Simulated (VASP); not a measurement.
Input of a VASP 6.6.1 run:

File INCAR:

```
PREC = Accurate ; ENCUT = 1340
EDIFF = 1E-6 ; ISMEAR = -1
SIGMA = 0.05 ; LREAL = False
LASPH = True ; NELM = 120
ALGO = Normal ; ISIF = 2
LWAVE = False ; LCHARG = False
GGA = RE ; IVDW = 13
NBANDS = 26 ; GGA_COMPAT = False
```

File KPOINTS:

```
regular mesh
0
Gamma
  7 7 4
```

File POSCAR:

```
ZnO
1.0
    3.2490120010      0.0000000000      0.0000000000
   -1.6245060005      2.8137269301      0.0000000000
    0.0000000000      0.0000000000      5.2469514877
Zn O
2 2
Direct
    0.6666666667      0.3333333333      0.0000978525
    0.3333333333      0.6666666667      0.5000978525
    0.3333333333      0.6666666667      0.8789121475
    0.6666666667      0.3333333333      0.3789121475
```

Potentials or basis: VASP PAW PBE potentials, release 64 (Zn, O_h).

The run is started by

```bash
$ cat potpaw_PBE.64/Zn/POTCAR potpaw_PBE.64/O_h/POTCAR > POTCAR
$ mpirun -np 1 vasp_std > vasp.out
```

Predict the band gap on the k mesh.

0.84 eV.

Estimate the dispersion energy per atom.

-0.459 eV.

Estimate the pressure.

0.9 GPa.

Forces in eV/Å, atoms in the order of the input:
```
Zn   0.000  0.000  0.002
Zn   0.000  0.000  0.002
O    0.000  0.000 -0.002
O    0.000  0.000 -0.002
```

Caveat: the PAW data sets were made with another functional, which shifts forces and pressure a little.

**What was measured.**

“Electronic structure of alkaline earth and post-transition metal oxides”, 2009, arxiv:0908.1581 quotes, for a bulk crystal of ZnO: band gap 3.37 eV.

Measured gap of ZnO: 3.37 eV (quoted in “Electronic structure of alkaline earth and post-transition metal oxides”, 2009, arxiv:0908.1581). This calculation gives 0.84 eV (-2.53 eV). So large a miss can be the level of theory's own, or it may mean another phase, state or a wrong row. The value is that of revPBE+D4, without temperature or zero-point motion. Semilocal functionals fall short of measured gaps as a rule.

Timing: the revPBE+D4 single point behind this (4 atoms in its input) took 4.3 min (wall time) on one MPI rank of AMD EPYC 7R43 (Zen 3). The host was shared with other jobs, which can slow a run.
